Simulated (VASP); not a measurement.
# ErNiH3 (Pm-3m) in VASP: single point with PBE

Aim: the single point of ErNiH3 with PBE.

Program: VASP 6.6.1. These are calculated values, not measurements. Logs are shortened: lines on timing, memory, paths and dates and some standing lists are left out, and cuts for length are marked.

### 1 The cell of the first run

Symmetry: Pm-3m, No. 221, cubic system. Conventional cell: a = 3.532 Å, b = 3.532 Å, c = 3.532 Å, α = 90.00°, β = 90.00°, γ = 90.00°. Within 2.3 Å of Ni (site symmetry m-3m) lie 6 H at 1.77 Å. Within 3.3 Å of Er (site symmetry m-3m) lie 12 H at 2.50 Å and 8 Ni at 3.06 Å. H (site symmetry 4/mmm) has 2 Ni at 1.77 Å within 2.3 Å.

### 2 Single point, PBE

Input file INCAR:

```
SYSTEM = ErNiH3
PREC = Accurate ; ENCUT = 600
EDIFF = 1E-6 ; ISMEAR = -1
SIGMA = 0.0519 ; LREAL = .FALSE.
LASPH = .TRUE. ; NELM = 200
ALGO = Normal ; ISIF = 2
LWAVE = .FALSE. ; LCHARG = .FALSE.
GGA = PE ; NBANDS = 26
GGA_COMPAT = .FALSE. ; LMAXMIX = 6
```

Input file KPOINTS:

```
regular mesh
0
G
  7 7 7
  0 0 0
```

Input file POSCAR:

```
ErNiH3
1.0
    3.5316030800      0.0000000000      0.0000000000
    0.0000000000      3.5316030800      0.0000000000
    0.0000000000      0.0000000000      3.5316030800
Ni Er H
1 1 3
Direct
    0.0000000000      0.0000000000      0.0000000000
    0.5000000000      0.5000000000      0.5000000000
    0.5000000000      0.0000000000      0.0000000000
    0.0000000000      0.5000000000      0.0000000000
    0.0000000000      0.0000000000      0.5000000000
```

Potentials or basis: VASP PAW PBE potentials, release 64 (Ni, Er, H).

Started as:

```
$ cat potpaw_PBE.64/Ni/POTCAR potpaw_PBE.64/Er/POTCAR potpaw_PBE.64/H/POTCAR > POTCAR
$ mpirun -np 1 vasp_std > vasp.out
```

OUTCAR:

```text
SYSTEM = ErNiH3
   PREC = Accurate
   ENCUT = 600
   EDIFF = 1E-6
   ISMEAR = -1
   LREAL = .FALSE.
   LASPH = .TRUE.
   NELM = 200
   ISIF = 2
   GGA = PE

 ion  position               nearest neighbor table
   1  0.000  0.000  0.000-   3 1.77   4 1.77   5 1.77   5 1.77   4 1.77   3 1.77   2 3.06   2 3.06
                             2 3.06   2 3.06   2 3.06   2 3.06   2 3.06   2 3.06
   2  0.500  0.500  0.500-   1 3.06   1 3.06   1 3.06   1 3.06   1 3.06   1 3.06   1 3.06   1 3.06

   3  0.500  0.000  0.000-   1 1.77   1 1.77
   4  0.000  0.500  0.000-   1 1.77   1 1.77
   5  0.000  0.000  0.500-   1 1.77   1 1.77

  LATTYP: Found a simple cubic cell.
 ALAT       =     3.5316030800

  Lattice vectors:

 A1 = (   3.5316030800,   0.0000000000,   0.0000000000)
 A2 = (   0.0000000000,   3.5316030800,   0.0000000000)
 A3 = (   0.0000000000,   0.0000000000,   3.5316030800)

Analysis of symmetry for initial positions (statically):
=====================================================================
 Subroutine PRICEL returns:
 Original cell was already a primitive cell.

 Routine SETGRP: Setting up the symmetry group for a
 simple cubic supercell.

 Subroutine GETGRP returns: Found 48 space group operations
 (whereof 48 operations were pure point group operations)
 out of a pool of 48 trial point group operations.

The static configuration has the point symmetry O_h .

Analysis of symmetry for dynamics (positions and initial velocities):
=====================================================================
 Subroutine PRICEL returns:
 Original cell was already a primitive cell.

 Routine SETGRP: Setting up the symmetry group for a
 simple cubic supercell.

 Subroutine GETGRP returns: Found 48 space group operations
 (whereof 48 operations were pure point group operations)
 out of a pool of 48 trial point group operations.

The dynamic configuration has the point symmetry O_h .

 Subroutine INISYM returns: Found 48 space group operations
 (whereof 48 operations are pure point group operations),
 and found     1 'primitive' translations

----------------------------------------------------------------------------------------

                                     Primitive cell

  volume of cell :      44.0469

  direct lattice vectors                    reciprocal lattice vectors
     3.531603080  0.000000000  0.000000000     0.283157529  0.000000000  0.000000000
     0.000000000  3.531603080  0.000000000     0.000000000  0.283157529  0.000000000
     0.000000000  0.000000000  3.531603080     0.000000000  0.000000000  0.283157529

  length of vectors
     3.531603080  3.531603080  3.531603080     0.283157529  0.283157529  0.283157529

  position of ions in fractional coordinates (direct lattice)
     0.000000000  0.000000000  0.000000000
     0.500000000  0.500000000  0.500000000
     0.500000000  0.000000000  0.000000000
     0.000000000  0.500000000  0.000000000
     0.000000000  0.000000000  0.500000000

  ion indices of the primitive-cell ions
   primitive index   ion index
                 1           1
                 2           2
                 3           3
                 4           4
                 5           5

----------------------------------------------------------------------------------------

 KPOINTS: regular mesh

Automatic generation of k-mesh.
 Grid dimensions read from file:
 generate k-points for:    7    7    7

 Generating k-lattice:

  Cartesian coordinates                     Fractional coordinates (reciprocal lattice)
     0.040451076  0.000000000  0.000000000     0.142857143  0.000000000  0.000000000
     0.000000000  0.040451076  0.000000000     0.000000000  0.142857143  0.000000000
     0.000000000  0.000000000  0.040451076     0.000000000  0.000000000  0.142857143

  Length of vectors
     0.040451076  0.040451076  0.040451076

  Shift w.r.t. Gamma in fractional coordinates (k-lattice)
     0.000000000  0.000000000  0.000000000

 Subroutine IBZKPT returns following result:
 ===========================================

 Found     20 irreducible k-points:

 Following reciprocal coordinates:
            Coordinates               Weight
  0.000000  0.000000  0.000000      1.000000
  0.142857  0.000000  0.000000      6.000000
  0.285714  0.000000  0.000000      6.000000
  0.428571  0.000000  0.000000      6.000000
  0.142857  0.142857  0.000000     12.000000
  0.285714  0.142857  0.000000     24.000000
[... 12 lines left out ...]
  0.428571  0.428571  0.285714     24.000000
  0.428571  0.428571  0.428571      8.000000
   k-points           NKPTS =     20   k-points in BZ     NKDIM =     20   number of bands    NBANDS=     26
   number of dos      NEDOS =    301   number of ions     NIONS =      5
   total plane-waves  NPLWV =  21952
   dimension x,y,z NGX =    28 NGY =   28 NGZ =   28
   dimension x,y,z NGXF=    56 NGYF=   56 NGZF=   56
   ions per type =               1   1   3
   NGX,Y,Z   is equivalent  to a cutoff of  13.18, 13.18, 13.18 a.u.
   NGXF,Y,Z  is equivalent  to a cutoff of  26.36, 26.36, 26.36 a.u.
 SYSTEM =  ErNiH3
   PREC   = accura    normal or accurate (medium, high low for compatibility)
   ISTART =      0    job   : 0-new  1-cont  2-samecut
   ICHARG =      2    charge: 1-file 2-atom 10-const
   ISPIN  =      1    spin polarized calculation?
   LNONCOLLINEAR =      F non collinear calculations
   LSORBIT =      F    spin-orbit coupling
   LASPH  =      T    aspherical Exc in radial PAW
   ENCUT  =  600.0 eV  44.10 Ry    6.64 a.u.   7.05  7.05  7.05*2*pi/ulx,y,z
   NELM   =    200;   NELMIN=  2; NELMDL= -5     # of ELM steps
   EDIFF  = 0.1E-05   stopping-criterion for ELM
   LREAL  =      F    real-space projection
   EDIFFG = 0.1E-04   stopping-criterion for IOM
   NSW    =      0    number of steps for IOM
   IBRION =     -1    ionic relax: 0-MD 1-quasi-New 2-CG
   NFREE  =      0    steps in history (QN), initial steepest desc. (CG)
   ISIF   =      2    stress and relaxation
   ISYM   =      2    0-nonsym 1-usesym 2-fastsym
   POTIM  = 0.5000    time-step for ionic-motion
   TEBEG  =    0.0;   TEEND  =   0.0 temperature during run
   PSTRESS=    0.0 pullay stress
   NELECT =      35.0000    total number of electrons
   NUPDOWN=      -1.0000    fix difference up-down
   EMIN   =  10.00;   EMAX   =-10.00  energy-range for DOS
   EFERMI =   0.00;   METHOD = LEGACY
   ISMEAR =    -1;   SIGMA  =   0.05  broadening in eV -4-tet -1-fermi 0-gaus
   EFERMI_NEDOS =   21; number of points for ismear=-14 and -15
   IALGO  =     38    algorithm
   IMIX   =      4    mixing-type and parameters
     AMIX     =   0.40;   BMIX     =  1.00
     AMIX_MAG =   1.60;   BMIX_MAG =  1.00
  volume/ion in A,a.u.               =       8.81        59.45
  Fermi-wavevector in a.u.,A,eV,Ry     =   1.516325  2.865439 31.283079  2.299241
  Thomas-Fermi vector in A             =   2.625730
   LORBIT       =      0    0 simple, 1 ext, 2 COOP (PROOUT), +10 PAW based schemes
   GGA     = PE    functional components
   LHFCALC =     F    Hartree Fock is set to
   AEXX    =    0.0000 exact exchange contribution
   IVDW    =     0    specifies the selected vdW correction
   LEPSILON=     F    determine dielectric tensor
   LRPA    =     F    only Hartree local field effects (RPA)
 non-spin polarized calculation
  energy-cutoff  :      600.00
  volume of cell :       44.05
 maximum number of plane-waves:      1480
   NGX = 15   NGY = 15   NGZ = 15

 number of electron      34.9999988 magnetization

 Free energy of the ion-electron system (eV)
  ---------------------------------------------------
  ext. energy  EPLUGINS =         0.00000000
  ---------------------------------------------------
  free energy    TOTEN  =       -22.00854043 eV

  energy without entropy =      -21.75349403  energy(sigma->0) =      -21.88101723

 E-fermi :   5.0450     XC(G=0): -11.6122

 val. band max:        5.0362519416   @ k =   0.2857   0.2857   0.0000
 cond. band min:       5.0463882313   @ k =   0.4286   0.2857   0.1429
 fundamental gap:      0.0101362897
 Fermi energy:         5.0450145063

 k-point     1 :       0.0000    0.0000    0.0000
  band No.  band energies     occupation
      1     -43.1232      2.00000
      2     -17.3932      2.00000
      3     -17.3932      2.00000
      4     -17.3932      2.00000
      5      -5.2900      2.00000
      6      -0.7989      2.00000
[... 18 lines left out ...]
     25      11.0871      0.00000
     26      11.0871      0.00000

 k-point     2 :       0.1429    0.0000    0.0000
  band No.  band energies     occupation
      1     -43.1199      2.00000
      2     -17.4836      2.00000
      3     -17.3862      2.00000
      4     -17.3862      2.00000
      5      -4.9817      2.00000
      6      -0.7591      2.00000
[... 18 lines left out ...]
     25      11.4310      0.00000
     26      12.2292      0.00000

 k-point     3 :       0.2857    0.0000    0.0000
  band No.  band energies     occupation
      1     -43.1125      2.00000
      2     -17.6791      2.00000
      3     -17.3703      2.00000
      4     -17.3703      2.00000
      5      -4.1379      2.00000
      6      -0.8701      2.00000
[... 18 lines left out ...]
     25      11.4404      0.00000
     26      13.8232      0.00000

 k-point     4 :       0.4286    0.0000    0.0000
  band No.  band energies     occupation
      1     -43.1065      2.00000
      2     -17.8291      2.00000
      3     -17.3574      2.00000
      4     -17.3574      2.00000
      5      -3.0006      2.00000
      6      -1.5370      2.00000
[... 18 lines left out ...]
     25      11.8581      0.00000
     26      15.4711      0.00000
[... 380 lines left out ...]
      1     -43.0863      2.00000
      2     -17.7280      2.00000
      3     -17.5822      2.00000
      4     -17.5641      2.00000
      5      -1.9474      2.00000
      6      -0.6092      2.00000
[... 18 lines left out ...]
     25      12.3634      0.00000
     26      12.8830      0.00000

 k-point    19 :       0.4286    0.4286    0.2857
  band No.  band energies     occupation
      1     -43.0807      2.00000
      2     -17.7037      2.00000
      3     -17.6992      2.00000
      4     -17.5526      2.00000
      5      -1.6356      2.00000
      6      -0.5984      2.00000
[... 18 lines left out ...]
     25      12.6234      0.00000
     26      13.3951      0.00000

 k-point    20 :       0.4286    0.4286    0.4286
  band No.  band energies     occupation
      1     -43.0751      2.00000
      2     -17.6809      2.00000
      3     -17.6756      2.00000
      4     -17.6756      2.00000
      5      -1.0705      2.00000
      6      -0.7671      2.00000
[... 18 lines left out ...]
     25      13.0516      0.00000
     26      13.5560      0.00000

------------------------ aborting loop because EDIFF is reached ----------------------------------------

  FORCE on cell =-STRESS in cart. coord.  units (eV):
  Direction    XX          YY          ZZ          XY          YZ          ZX
  --------------------------------------------------------------------------------------
  -------------------------------------------------------------------------------------
  Total        0.0325952      0.0325952      0.0325952     -0.0000000      0.0000000     -0.0000000
  in kB        1.1856293      1.1856293      1.1856293     -0.0000000      0.0000000     -0.0000000
  external PRESSURE =       1.1856293 kB  Pullay stress =       0.0000000 kB

 VOLUME and BASIS-vectors are now :
 -----------------------------------------------------------------------------
  energy-cutoff  :      600.00
  volume of cell :       44.05
      direct lattice vectors                 reciprocal lattice vectors
     3.531603080  0.000000000  0.000000000     0.283157529  0.000000000  0.000000000
     0.000000000  3.531603080  0.000000000     0.000000000  0.283157529  0.000000000
     0.000000000  0.000000000  3.531603080     0.000000000  0.000000000  0.283157529

 POSITION                                       TOTAL-FORCE (eV/Angst)
 -----------------------------------------------------------------------------------
      0.00000      0.00000      0.00000         0.000000      0.000000      0.000000
      1.76580      1.76580      1.76580         0.000000      0.000000      0.000000
      1.76580      0.00000      0.00000         0.000000      0.000000      0.000000
      0.00000      1.76580      0.00000         0.000000      0.000000      0.000000
      0.00000      0.00000      1.76580         0.000000      0.000000      0.000000
 -----------------------------------------------------------------------------------
    total drift:                                0.000000      0.000000      0.000000

  FREE ENERGIE OF THE ION-ELECTRON SYSTEM (eV)
  ---------------------------------------------------
  free  energy   TOTEN  =       -22.0085404316 eV

  energy  without entropy=      -21.7534940333  energy(sigma->0) =      -21.88101723
```

Run time: 2.4 min. Hardware: 1 thread of Intel Xeon 8259CL, shared host; peak memory 0.19 GiB.

Results:

* Free energy: -22.0085 eV
* Pressure: 0.1 GPa
* Band gap on the k mesh: zero (an odd number of electrons rules out a gap without spin polarisation)

Caveat: spin-orbit coupling is left out, which moves the levels of the heavy elements; an odd number of electrons without spin polarisation forces a metal; a magnetic or distorted state may lie lower; semilocal functionals describe open f shells poorly, which spoils levels, moments and volumes.
